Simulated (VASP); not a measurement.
## ZrC: single point with PBE

The system is ZrC.

```
Zr C
1.0
     3.39148    0.00000    0.00000
    -1.69574    2.93710    0.00000
     0.00000    0.00000    5.29005
Zr C
2 2
Cartesian
  0.0000 1.9581 1.3225
  1.6957 0.9790 3.9675
  0.0000 0.0900 0.0000
  0.0000 0.0000 2.6450
```

This cell differs from its parent crystal: one atom moved.

- Program: VASP 6.6.1
- Task: single point
- Functional: PBE
- Potentials or basis: VASP PAW PBE potentials, release 64 (Zr_sv, C)
- Cutoff: 520 eV
- k mesh: 12 × 12 × 8
- Occupations: gaussian, width 0.1 eV
- Spin: no spin polarisation
- Dipole correction: no
- Further INCAR settings: ALGO = Normal; EDIFF = 1e-06; NBANDS = 24

The pressure is -1.7 GPa, the largest force is 1.004 eV/Å and the band gap on the k mesh is zero (bands 16 and 17 overlap by 1.27 eV).

Forces in eV/Å, atoms in the order of the input:
```
Zr   0.000  0.669  0.049
Zr   0.000  0.598 -0.048
C    0.000 -1.004 -0.002
C    0.000 -0.263  0.001
```

Stress tensor (GPa, compression positive):
```
-2.08  0.00  0.00
 0.00 -2.13  0.28
 0.00  0.28 -0.91
```

Levels at points of the mesh, in eV from the Fermi level:
```csv
k point,band 12,band 13,band 14,band 15,band 16,band 17,band 18,band 19,band 20,band 21
"(0.00, 0.00, 0.00)",-2.96,-2.95,-1.28,-1.28,0.80,1.00,1.10,1.49,1.50,2.27
"(0.50, 0.00, 0.00)",-3.60,-3.36,-3.00,-1.68,-0.89,1.31,3.90,4.03,4.06,4.53
"(0.00, 0.50, 0.00)",-3.60,-3.36,-3.01,-1.64,-0.95,1.34,3.92,4.05,4.10,4.52
"(0.00, 0.00, 0.50)",-2.88,-2.69,-2.61,-2.47,-2.41,3.05,3.15,3.24,3.28,3.72
"(0.50, 0.00, 0.50)",-3.69,-2.98,-2.85,-2.28,-2.17,1.21,1.37,3.83,3.87,4.52
"(0.00, 0.50, 0.50)",-3.66,-2.98,-2.77,-2.35,-2.21,1.15,1.46,3.81,3.91,4.49
```

Wall time 7 min on 1 thread of Intel(R) Xeon(R) Platinum 8259CL CPU @ 2.50GHz (Skylake/Cascade Lake) (shared host), peak memory 0.43 GiB.

Caveat: the cell differs from its parent crystal (one atom moved); forces of over 1 eV/Å act on the atoms, so gaps and moduli don't describe the material at rest.
